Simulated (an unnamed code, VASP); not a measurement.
One calculation of GaP, two programs

```xyz
12
Lattice="1.9497 -3.3769 0.0000 -5.8490 -3.3769 0.0000 0.0000 0.0000 -8.5858" Properties=species:S:1:pos:R:3 pbc="T T T"
Ga   -0.9748   -5.0654   -7.1548
Ga    0.9748   -1.6885   -7.1548
Ga   -2.9245   -5.0654   -1.4310
Ga   -0.9748   -1.6885   -1.4310
Ga   -3.8994   -3.3769   -4.2929
Ga    0.0000   -3.3769   -4.2929
P    -2.9245   -5.0654   -5.7239
P    -0.9748   -1.6885   -5.7239
P    -3.8994   -3.3769    0.0000
P     0.0000   -3.3769    0.0000
P    -0.9748   -5.0654   -2.8619
P     0.9748   -1.6885   -2.8619
```

Alike in both runs: task single point; functional PBE; k mesh 6 × 4 × 4; occupations gaussian, width 0.2 eV; no spin polarisation.

```csv
,VASP,unnamed code
version,VASP 6.6.1,unnamed code
potentials or method,"VASP PAW PBE potentials, release 64 (Ga_d, P), cutoff 500 eV","scalar-relativistic, plane waves, PAW"
valence electrons in the cell,108,108
```

|  | VASP | unnamed code | unnamed code less VASP |
| --- | --- | --- | --- |
| gap on the k mesh at the Fermi level (eV) | 0.24 | 0.25 | +0.005 |
| least direct gap on the mesh (eV) | 0.42 | 0.43 | +0.005 |
| pressure (GPa) | 0.0 | 0.0 | -0.05 |

With one functional, cell and mesh, what is left measures potentials, basis and numerics.

Cost of the runs:

- unnamed code: 39 s of wall time on 1 thread of an Arm Neoverse V2, started by `dft run input.yaml --threads 1 --pin off --max-ram 2560MiB --backend cpu --events-out ev --progress --plain --runs-dir out`.

Each run was timed once on a shared host, so it is rough. A time includes anything else that the run computed. The unnamed code was a development build.
